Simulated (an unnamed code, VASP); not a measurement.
## Two plane-wave programs on TePt

The input INCAR:

```
PREC = Accurate ; ENCUT = 500
EDIFF = 1E-6 ; ISMEAR = 0
SIGMA = 0.1 ; LREAL = False
LASPH = True ; NELM = 120
ALGO = Normal ; ISIF = 2
LWAVE = False ; LCHARG = False
GGA = PS ; IVDW = 12
NBANDS = 24 ; GGA_COMPAT = False
```

KPOINTS

```
Automatic mesh
0
Gamma
  12 12 12
```

POSCAR

```
TePt
1.0
    1.9815661262      1.1440577364      6.6610334788
   -1.9815661262      1.1440577364      6.6610334788
    0.0000000000     -2.2881154728      6.6610334788
Te Pt
2 2
Direct
    0.5980000000      0.5980000000      0.5980000000
    0.4020000000      0.4020000000      0.4020000000
    0.8703333333      0.8703333333      0.8703333333
    0.1296666667      0.1296666667      0.1296666667
```

Input for the unnamed code:

```yaml
crystal:
  lattice:
    - [1.9815661262, 1.1440577364, 6.6610334788]
    - [-1.9815661262, 1.1440577364, 6.6610334788]
    - [0.0, -2.2881154728, 6.6610334788]
  atoms:
    - { symbol: Te, position: [0.598, 0.598, 0.598] }
    - { symbol: Te, position: [0.402, 0.402, 0.402] }
    - { symbol: Pt, position: [0.8703333333, 0.8703333333, 0.8703333333] }
    - { symbol: Pt, position: [0.1296666667, 0.1296666667, 0.1296666667] }
basis:
  ecutwfc: 420
kpoints:
  mp_grid: { grid: [12, 12, 12] }
hamiltonian:
  xc: pbesol
  dispersion: d3bj
scf:
  occupations: { method: gaussian, width: 0.1 }
output:
  forces: true
  stress: true
  eigenvalues: true
  write_density: true
  write_potential: true
  elf: true
  volumetric_format: npy
```

Alike in both runs: task single point; functional PBEsol; dispersion D3(BJ); k mesh 12 × 12 × 12; occupations gaussian, width 0.1 eV; no spin polarisation.

|  | VASP | unnamed code |
| --- | --- | --- |
| version | VASP 6.6.1 | unnamed code |
| potentials or method | VASP PAW PBE potentials, release 64 (Te, Pt) | scalar-relativistic, plane waves, PAW |
| plane-wave cutoff (eV) | 500 | 420 |
| valence electrons in the cell | 32 | 68 |

VASP gave:

```
gap on the k mesh at the Fermi level (eV)                     : none
pressure (GPa)                                                : -4.4
traceless stress, the component that is largest in VASP (GPa) : -0.19
rms of the force components (eV/Å)                            : 0.085
```

Q: Estimate the unnamed code's values.

A: gap on the k mesh at the Fermi level (eV): none; pressure (GPa): -4.3; traceless stress, the component that is largest in VASP (GPa): -0.21; rms of the force components (eV/Å): 0.085.

VASP's potentials were made for PBE, not for PBEsol. Atom by atom the forces differ by 0.003 eV/Å (rms over components). A gap of «none» marks a metal or a gap that the smearing closes. VASP's potentials hold 32 valence electrons a cell and the unnamed code's 68, so a difference there can come from the potentials and not from the codes.

Spin-orbit coupling is off throughout.

How long it took:

- unnamed code: 22 s of wall time on 1 thread of an Intel Xeon 6975P-C (Granite Rapids), started by `dft run input.yaml --threads 1 --pin off --max-ram 3072MiB --backend cpu --events-out ev --progress --plain --runs-dir out`.

Each time is that of a single run on a host shared with other jobs, which can slow it. A time includes anything else that the run computed. The unnamed code was a development build. These times show the scale of the cost.
